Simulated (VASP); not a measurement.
Write the native input for VASP 6.6.1 that does the following.

```yaml
Task: single point
Functional: HSE06
Potentials_or_basis: VASP PAW PBE potentials, release 64 (Cu, I)
Cutoff: 520 eV
k_mesh: 4 × 4 × 4
Occupations: fermi-dirac, width 0.05 eV
Spin: no spin polarisation
Dipole_correction: no
Grid_for_exact_exchange_PRECFOCK: Normal
Further_INCAR_settings: ALGO = Normal; EDIFF = 1e-06; NBANDS = 16
Share_of_exact_exchange: 0.25
Screening_parameter: 0.2079 1/Å
```

The system is CuI (zinc blende type).

```
Cu I
1.0
     0.00000    3.04500    3.04500
     3.04500    0.00000    3.04500
     3.04500    3.04500    0.00000
Cu I
1 1
Direct
  0.00569 0.00569 0.00569
  0.25000 0.25000 0.25000
```

These files were run (other wordings do the same):

POSCAR

```
CuI
1.0
    0.0000000000      3.0450000000      3.0450000000
    3.0450000000      0.0000000000      3.0450000000
    3.0450000000      3.0450000000      0.0000000000
Cu I
1 1
Direct
    0.0056881800      0.0056881800      0.0056881800
    0.2500000000      0.2500000000      0.2500000000
```

INCAR.step1

```
PREC = Accurate ; ENCUT = 520
EDIFF = 1E-5 ; ISMEAR = -1
SIGMA = 0.05 ; LREAL = False
LASPH = True ; NELM = 80
ALGO = Normal ; ISIF = 2
LWAVE = True ; GGA = PE
NBANDS = 16
```

INCAR.step2

```
PREC = Accurate ; ENCUT = 520
EDIFF = 1E-6 ; ISMEAR = -1
SIGMA = 0.05 ; LREAL = False
LASPH = True ; NELM = 80
ALGO = Normal ; ISIF = 2
LWAVE = False ; LCHARG = True
GGA = PE ; LHFCALC = True
HFSCREEN = 0.2079 ; PRECFOCK = Normal
LELF = True ; LVHAR = True
ISTART = 1 ; NBANDS = 16
```

KPOINTS

```
Automatic mesh
0
Gamma
  4 4 4
```

Potentials or basis: VASP PAW PBE potentials, release 64 (Cu, I).

The run is started by

```sh
$ cat potpaw_PBE.64/Cu/POTCAR potpaw_PBE.64/I/POTCAR > POTCAR
$ cp INCAR.step1 INCAR
$ mpirun -np 1 vasp_std > vasp.out
$ cp INCAR.step2 INCAR
$ mpirun -np 1 vasp_std > vasp.out
```

It gave:

| Item | Value |
| --- | --- |
| Pressure | 0.1 GPa |
| Largest force | 0.166 eV/Å |
| Band gap on the k mesh | 2.55 eV |

Caveat: the k points lie up to 0.45 Å⁻¹ apart; the PAW data sets were made with another functional, which shifts forces and pressure a little; spin-orbit coupling is left out, which moves the levels of the heavy elements.

Wall time 24 min on 1 thread of AMD EPYC 7R43 64-Core Processor (Zen 3) (shared host), peak memory 0.26 GiB.
